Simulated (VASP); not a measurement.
# Mg27HO26 (a cell with a defect) in VASP: settings compared

The runs below take Mg27HO26 (a cell with a defect) through single point, with PBE, HSE06.

All numbers are computed with VASP 6.6.1; they aren't measurements. Logs are shortened: lines on timing, memory, paths and dates and some standing lists are left out, and cuts for length are marked.

**1. The cell of the first run**

The cell holds a defect, 54 atoms: a = 9.025 Å, b = 9.025 Å, c = 9.025 Å, α = 60.00°, β = 60.00°, γ = 60.00°.

**2. Single point, PBE**

INCAR reads:

```
SYSTEM = Mg27HO26
  PREC = Accurate
  ENCUT = 520
  EDIFF = 1E-6
  ISMEAR = 0
  SIGMA = 0.01
  LREAL = Auto
  LASPH = .TRUE.
  NELM = 120
  ALGO = Normal
  ISIF = 2
  LWAVE = .FALSE.
  LCHARG = .FALSE.
  GGA = PE
  NELECT = 212.0
  NBANDS = 138
  GGA_COMPAT = .FALSE.
  ISYM = -1
```

KPOINTS reads:

```
explicit points
1
Reciprocal
  0.25000000   0.25000000   0.25000000 1
```

POSCAR reads:

```
Mg27HO26
1.0
    0.0000000000      6.3815718500      6.3815718500
    6.3815718500      0.0000000000      6.3815718500
    6.3815718500      6.3815718500      0.0000000000
Mg O H
27 26 1
Direct
   -0.0011451415      0.0000351849      0.0011317423
   -0.0011334936     -0.0000596845      0.3339300558
   -0.0010530300      0.0001447685      0.6683167586
   -0.0012212105      0.3328010360      0.0011509159
   -0.0005747908      0.3335100609      0.3345124620
   -0.0011523589      0.3332913616      0.6679844627
   -0.0009253684      0.6672648509      0.0011516053
   -0.0010931327      0.6669523170      0.3342840591
   -0.0016240953      0.6667120670      0.6678006602
    0.3317221079     -0.0000725170      0.0010494490
    0.3322782922      0.0006590671      0.3344627126
    0.3319914775      0.0000146638      0.6680103077
    0.3322325150      0.3334682559      0.0016333298
    0.3321351181      0.3333222542      0.3344079016
    0.3250753622      0.3263097534      0.6741230506
    0.3320992353      0.6669095817      0.0011472581
    0.3251722104      0.6730064858      0.3274178937
    0.3260698366      0.6738116339      0.6747833333
    0.6661261886      0.0000740488      0.0012139156
    0.6656875681      0.0000662090      0.3343345850
    0.6654737677     -0.0004611627      0.6677833980
    0.6656294181      0.3332554608      0.0011052395
    0.6718368834      0.3263060813      0.3273807330
    0.6725298053      0.3272385459      0.6748608765
    0.6655564679      0.6666983940      0.0006002700
    0.6726072182      0.6738331941      0.3282498143
    0.6656575741      0.6668775989      0.6678976885
    0.1653977810      0.1665032479      0.1676529432
    0.1650451674      0.1662708054      0.5015493104
    0.1646884550      0.1658516351      0.8355106187
    0.1651207870      0.5004449073      0.1673359779
    0.1688926268      0.5002044160      0.5012854369
    0.1693739759      0.5000699137      0.8307048746
    0.1647830353      0.8343531809      0.1669735925
    0.1694133257      0.8296173751      0.5011190980
    0.1646187718      0.8341893157      0.8352791448
    0.4992916986      0.1662407551      0.1672997104
    0.4989872699      0.1700602077      0.5012549581
    0.4988571460      0.1705062061      0.8307192281
    0.4990446815      0.5001682514      0.1711463815
    0.4987758924      0.4999420424      0.8311489016
    0.4989158759      0.8296024273      0.1715880510
    0.4987860431      0.8301115176      0.5010016390
    0.4984760113      0.8338752614      0.8349604729
    0.8332359064      0.1658848992      0.1669685426
    0.8283967361      0.1705875917      0.5011611906
    0.8330028666      0.1657538525      0.8353031404
    0.8284613450      0.5000667307      0.1716273415
    0.8289269070      0.4999781533      0.5010114654
    0.8326985481      0.4996672563      0.8349864539
    0.8330923423      0.8342200770      0.1668229047
    0.8327348634      0.8339323720      0.5006952946
    0.8324304224      0.8335848616      0.8346469186
    0.4991245517      0.5000592113      0.5010888478
```

Potentials or basis: VASP PAW PBE potentials, release 64 (Mg, O, H).

Launch:

```console
$ cat potpaw_PBE.64/Mg/POTCAR potpaw_PBE.64/O/POTCAR potpaw_PBE.64/H/POTCAR > POTCAR
$ mpirun -np 1 vasp_std > vasp.out
```

OUTCAR:

```text
SYSTEM = Mg27HO26
   PREC = Accurate
   ENCUT = 520
   EDIFF = 1E-6
   ISMEAR = 0
   LREAL = Auto
   LASPH = .TRUE.
   NELM = 120
   ISIF = 2
   GGA = PE
   NELECT = 212.0
   ISYM = -1

 ion  position               nearest neighbor table
   1  0.999  0.000  0.001-  51 2.12  30 2.12  47 2.12  45 2.12  36 2.12  34 2.12   7 3.00  19 3.00
                             3 3.00   4 3.00   2 3.00  10 3.00   8 3.01  12 3.01  16 3.01  20 3.01
   2  0.999  1.000  0.334-  52 2.12  34 2.12  45 2.12  28 2.13  35 2.16  46 2.16  17 2.95  23 2.95
                             1 3.00   8 3.00   4 3.00  10 3.00  20 3.00   9 3.01  21 3.01  11 3.01
   3  0.999  0.000  0.668-  29 2.12  47 2.12  36 2.12  53 2.13  46 2.16  35 2.16  18 2.95  24 2.95
                             1 3.00  12 3.00   7 3.00  19 3.00   6 3.00   5 3.01  11 3.01   9 3.01
   4  0.999  0.333  0.001-  50 2.12  45 2.12  30 2.12  28 2.13  48 2.16  33 2.16  23 2.95  15 2.95
                             1 3.00   2 3.00   6 3.00  10 3.00  22 3.00  25 3.01   9 3.01  13 3.01
   5  0.999  0.334  0.335-  31 2.12  29 2.12  49 2.13  28 2.13  48 2.13  46 2.13  14 3.00  13 3.00
                            11 3.00   8 3.01   6 3.01   7 3.01   3 3.01  26 3.01  24 3.01   4 3.01
   6  0.999  0.333  0.668-  30 2.13  50 2.13  47 2.13  29 2.13  49 2.15  32 2.15  15 2.94  24 2.94
                             4 3.00   3 3.00   5 3.01   9 3.01  22 3.01   1 3.01  12 3.01  27 3.01
   7  0.999  0.667  0.001-  31 2.12  36 2.12  51 2.12  53 2.13  33 2.15  48 2.16  18 2.95  26 2.95
                             1 3.00  16 3.00   3 3.00  19 3.00   8 3.00  13 3.01   5 3.01   9 3.01
   8  0.999  0.667  0.334-  51 2.13  34 2.13  52 2.13  31 2.13  49 2.15  32 2.15  17 2.94  26 2.94
                             2 3.00   7 3.00   5 3.01   1 3.01   9 3.01  16 3.01  20 3.01  14 3.01
   9  0.998  0.667  0.668-  50 2.12  52 2.12  32 2.13  53 2.13  33 2.13  35 2.13  27 3.00  25 3.00
                            21 3.00   6 3.01   8 3.01   2 3.01   4 3.01  15 3.01  17 3.01   3 3.01
  10  0.332  1.000  0.001-  44 2.12  34 2.12  30 2.12  28 2.13  39 2.16  42 2.16  17 2.95  15 2.95
                             1 3.00  16 3.00  12 3.00   2 3.00   4 3.00  21 3.01  25 3.01  11 3.01
  11  0.332  0.001  0.334-  37 2.12  29 2.12  43 2.13  28 2.13  35 2.13  42 2.13  14 3.00  13 3.00
                             5 3.00  20 3.01  12 3.01  19 3.01   3 3.01  26 3.01  18 3.01   2 3.01
  12  0.332  0.000  0.668-  36 2.13  30 2.13  29 2.13  44 2.13  43 2.15  38 2.15  18 2.94  15 2.94
                             3 3.00  10 3.00  11 3.01  16 3.01   1 3.01  21 3.01   6 3.01  27 3.01
  13  0.332  0.333  0.002-  31 2.12  37 2.12  41 2.13  28 2.13  33 2.13  39 2.13  14 3.00  11 3.00
                             5 3.00  22 3.01  16 3.01   7 3.01  19 3.01  24 3.01  18 3.01   4 3.01
  14  0.332  0.333  0.334-  38 2.13  40 2.13  32 2.13  31 2.13  29 2.13  37 2.13   5 3.00  11 3.00
                            13 3.00  15 3.00  23 3.00  17 3.00  22 3.01  20 3.01  16 3.01   8 3.01
  15  0.325  0.326  0.674-  30 2.05  32 2.10  38 2.10  33 2.11  39 2.11  54 2.22   6 2.94  12 2.94
                            10 2.95   4 2.95  14 3.00   9 3.01  21 3.01  13 3.02  17 3.13  23 3.13
[... 28 lines left out ...]
  32  0.169  0.500  0.501-  15 2.10  17 2.10   9 2.13  14 2.13   6 2.15   8 2.15
  33  0.169  0.500  0.831-  15 2.11  18 2.11  13 2.13   9 2.13   7 2.15   4 2.16
[... 19 lines left out ...]
  53  0.832  0.834  0.835-  19 2.13   3 2.13   7 2.13   9 2.13  25 2.13  21 2.13
  54  0.499  0.500  0.501-  24 2.22  26 2.22  18 2.22  23 2.22  17 2.22  15 2.22

IMPORTANT INFORMATION: All symmetrisations will be switched off!
NOSYMM: (Re-)initialisation of all symmetry stuff for point group C_1.

----------------------------------------------------------------------------------------

                                     Primitive cell

  volume of cell :     519.7721

  direct lattice vectors                    reciprocal lattice vectors
     0.000000000  6.381571850  6.381571850    -0.078350603  0.078350603  0.078350603
     6.381571850  0.000000000  6.381571850     0.078350603 -0.078350603  0.078350603
     6.381571850  6.381571850  0.000000000     0.078350603  0.078350603 -0.078350603

  length of vectors
     9.024905460  9.024905460  9.024905460     0.135707225  0.135707225  0.135707225

  position of ions in fractional coordinates (direct lattice)
     0.998854859  0.000035185  0.001131742
     0.998866506  0.999940315  0.333930056
     0.998946970  0.000144769  0.668316759
     0.998778790  0.332801036  0.001150916
     0.999425209  0.333510061  0.334512462
     0.998847641  0.333291362  0.667984463
[... 46 lines left out ...]
     0.832430422  0.833584862  0.834646919
     0.499124552  0.500059211  0.501088848

  ion indices of the primitive-cell ions
   primitive index   ion index
                 1           1
                 2           2
                 3           3
                 4           4
                 5           5
                 6           6
[... 46 lines left out ...]
                53          53
                54          54

----------------------------------------------------------------------------------------

 KPOINTS: explicit points

Read explicit list of k-points.

 Found      1 k-points:

 Following reciprocal coordinates:
            Coordinates               Weight
  0.250000  0.250000  0.250000      1.000000
   k-points           NKPTS =      1   k-points in BZ     NKDIM =      1   number of bands    NBANDS=    138
   number of dos      NEDOS =    301   number of ions     NIONS =     54
   total plane-waves  NPLWV = 343000
   dimension x,y,z NGX =    70 NGY =   70 NGZ =   70
   dimension x,y,z NGXF=   140 NGYF=  140 NGZF=  140
   ions per type =              27  26   1
   NGX,Y,Z   is equivalent  to a cutoff of  12.89, 12.89, 12.89 a.u.
   NGXF,Y,Z  is equivalent  to a cutoff of  25.79, 25.79, 25.79 a.u.
 SYSTEM =  Mg27HO26
   PREC   = accura    normal or accurate (medium, high low for compatibility)
   ISTART =      0    job   : 0-new  1-cont  2-samecut
   ICHARG =      2    charge: 1-file 2-atom 10-const
   ISPIN  =      1    spin polarized calculation?
   LNONCOLLINEAR =      F non collinear calculations
   LSORBIT =      F    spin-orbit coupling
   LASPH  =      T    aspherical Exc in radial PAW
   ENCUT  =  520.0 eV  38.22 Ry    6.18 a.u.  16.78 16.78 16.78*2*pi/ulx,y,z
   NELM   =    120;   NELMIN=  2; NELMDL= -5     # of ELM steps
   EDIFF  = 0.1E-05   stopping-criterion for ELM
   LREAL  =      T    real-space projection
   EDIFFG = 0.1E-04   stopping-criterion for IOM
   NSW    =      0    number of steps for IOM
   IBRION =     -1    ionic relax: 0-MD 1-quasi-New 2-CG
   NFREE  =      0    steps in history (QN), initial steepest desc. (CG)
   ISIF   =      2    stress and relaxation
   ISYM   =     -1    0-nonsym 1-usesym 2-fastsym
   POTIM  = 0.5000    time-step for ionic-motion
   TEBEG  =    0.0;   TEEND  =   0.0 temperature during run
   PSTRESS=    0.0 pullay stress
   NELECT =     212.0000    total number of electrons
   NUPDOWN=      -1.0000    fix difference up-down
   EMIN   =  10.00;   EMAX   =-10.00  energy-range for DOS
   EFERMI =   0.00;   METHOD = LEGACY
   ISMEAR =     0;   SIGMA  =   0.01  broadening in eV -4-tet -1-fermi 0-gaus
   EFERMI_NEDOS =   21; number of points for ismear=-14 and -15
   IALGO  =     38    algorithm
   IMIX   =      4    mixing-type and parameters
     AMIX     =   0.40;   BMIX     =  1.00
     AMIX_MAG =   1.60;   BMIX_MAG =  1.00
  volume/ion in A,a.u.               =       9.63        64.96
  Fermi-wavevector in a.u.,A,eV,Ry     =   1.214085  2.294288 20.055023  1.474003
  Thomas-Fermi vector in A             =   2.349516
   LORBIT       =      0    0 simple, 1 ext, 2 COOP (PROOUT), +10 PAW based schemes
   GGA     = PE    functional components
   LHFCALC =     F    Hartree Fock is set to
   AEXX    =    0.0000 exact exchange contribution
   IVDW    =     0    specifies the selected vdW correction
   LEPSILON=     F    determine dielectric tensor
   LRPA    =     F    only Hartree local field effects (RPA)
 non-spin polarized calculation
 Gauss-broadening in eV      SIGMA  =   0.01
  energy-cutoff  :      520.00
  volume of cell :      519.77
 maximum number of plane-waves:     13962
 NGX is ok and might be reduce to    70

 number of electron     211.9999966 magnetization

 Free energy of the ion-electron system (eV)
  ---------------------------------------------------
  ext. energy  EPLUGINS =         0.00000000
  ---------------------------------------------------
  free energy    TOTEN  =      -303.84813634 eV

  energy without entropy =     -303.84813634  energy(sigma->0) =     -303.84813634

 E-fermi :   7.9218     XC(G=0): -10.9309

 val. band max:        7.8544654466   @ k =   0.2500   0.2500   0.2500
 cond. band min:       9.0422301574   @ k =   0.2500   0.2500   0.2500
 fundamental gap:      1.1877647108
 Fermi energy:         7.9218012607

 k-point     1 :       0.2500    0.2500    0.2500
  band No.  band energies     occupation
      1     -14.0937      2.00000
      2     -13.6215      2.00000
      3     -13.4094      2.00000
      4     -13.4093      2.00000
      5     -13.3342      2.00000
      6     -13.2900      2.00000
[... 110 lines left out ...]
    117      11.3866      0.00000
    118      11.6443      0.00000
 [bands above 118 left out]

------------------------ aborting loop because EDIFF is reached ----------------------------------------

  FORCE on cell =-STRESS in cart. coord.  units (eV):
  Direction    XX          YY          ZZ          XY          YZ          ZX
  --------------------------------------------------------------------------------------
  -------------------------------------------------------------------------------------
  Total       23.6111043     23.5933157     23.6138681     -0.7269581     -0.7274884     -0.7436318
  in kB       72.7803092     72.7254765     72.7888287     -2.2408200     -2.2424547     -2.2922160
  external PRESSURE =      72.7648714 kB  Pullay stress =       0.0000000 kB

 VOLUME and BASIS-vectors are now :
 -----------------------------------------------------------------------------
  energy-cutoff  :      520.00
  volume of cell :      519.77
      direct lattice vectors                 reciprocal lattice vectors
     0.000000000  6.381571850  6.381571850    -0.078350603  0.078350603  0.078350603
     6.381571850  0.000000000  6.381571850     0.078350603 -0.078350603  0.078350603
     6.381571850  6.381571850  0.000000000     0.078350603  0.078350603 -0.078350603

 POSITION                                       TOTAL-FORCE (eV/Angst)
 -----------------------------------------------------------------------------------
      0.00745      6.38149      6.37449         0.005302      0.000650      0.001636
      8.51219      8.50534     12.75553        -0.000783     -0.007129      0.005686
      4.26584     10.63976      6.37578         0.007432      0.003741      0.000053
      2.13114      6.38112      8.49757        -0.006014      0.002564     -0.002883
      4.26303      8.51262      8.50622        -0.007290      0.001317     -0.002971
      6.38971     10.63701      8.50114        -0.002774      0.007382     -0.008621
[... 46 lines left out ...]
     10.64594     10.63857     10.63180        -0.002729     -0.003269     -0.004164
      6.38890      6.38293      6.37636         0.002768     -0.001555     -0.001880
 -----------------------------------------------------------------------------------
    total drift:                               -0.005903     -0.002525      0.001407

  FREE ENERGIE OF THE ION-ELECTRON SYSTEM (eV)
  ---------------------------------------------------
  free  energy   TOTEN  =      -303.8481363442 eV

  energy  without entropy=     -303.8481363442  energy(sigma->0) =     -303.84813634
```

It took 4.4 min on 1 thread of Intel Xeon 8259CL, shared host; peak memory 0.72 GiB.

Results:

```
Free energy   : -303.8481 eV
Largest force : 0.021 eV/Å
```

Forces in eV/Å, atoms in the order of the input:
```
Mg   0.005  0.001  0.002
Mg  -0.001 -0.007  0.006
Mg   0.007  0.004  0.000
Mg  -0.006  0.003 -0.003
Mg  -0.007  0.001 -0.003
Mg  -0.003  0.007 -0.009
Mg   0.008 -0.003  0.000
Mg  -0.001 -0.004  0.004
Mg   0.004 -0.003 -0.003
Mg   0.008 -0.007 -0.003
Mg   0.003 -0.007  0.000
Mg   0.008 -0.001  0.000
Mg   0.002  0.006 -0.008
Mg  -0.004 -0.003 -0.003
Mg  -0.009 -0.003 -0.014
Mg   0.004 -0.007 -0.003
Mg  -0.009 -0.014 -0.007
Mg   0.018  0.005  0.002
Mg   0.001  0.002  0.008
Mg  -0.006 -0.001  0.010
Mg  -0.001  0.005  0.003
Mg  -0.007  0.013  0.002
Mg  -0.014 -0.004 -0.006
Mg   0.000  0.020  0.007
Mg  -0.002  0.002  0.002
Mg   0.001  0.007  0.017
Mg   0.000  0.004  0.002
O    0.003  0.000  0.002
O   -0.002 -0.001  0.002
O    0.002  0.001  0.003
O    0.000  0.001 -0.001
O    0.006  0.000  0.002
O   -0.002 -0.002 -0.001
O    0.002  0.000  0.001
O    0.000 -0.001 -0.002
O    0.001 -0.003 -0.003
O    0.002  0.001 -0.001
O    0.002  0.007  0.003
O   -0.001 -0.001  0.000
O    0.002 -0.001  0.005
O   -0.002 -0.003 -0.004
O    0.000 -0.001  0.001
O   -0.003 -0.005 -0.002
O   -0.002  0.003  0.004
O    0.001  0.001  0.000
O   -0.005  0.002 -0.002
O   -0.003 -0.001 -0.001
O    0.000 -0.002  0.002
O   -0.003 -0.002 -0.002
O    0.002 -0.003  0.003
O   -0.002 -0.004 -0.002
O    0.002  0.003 -0.005
O   -0.003 -0.003 -0.004
H    0.003 -0.002 -0.002
```

Levels at points of the mesh, in eV from the Fermi level:
```csv
k point,band 104,band 105,band 106,band 107,band 108,band 109
"(0.25, 0.25, 0.25)",-5.09,-5.09,-0.07,1.12,1.35,1.35
```

Caveat: the cell carries a net charge on a neutralising background, which shifts energy and pressure; the cell is charged against a uniform background, so pressure and absolute levels hang on convention.

(Part 1 of 2 ends here.)
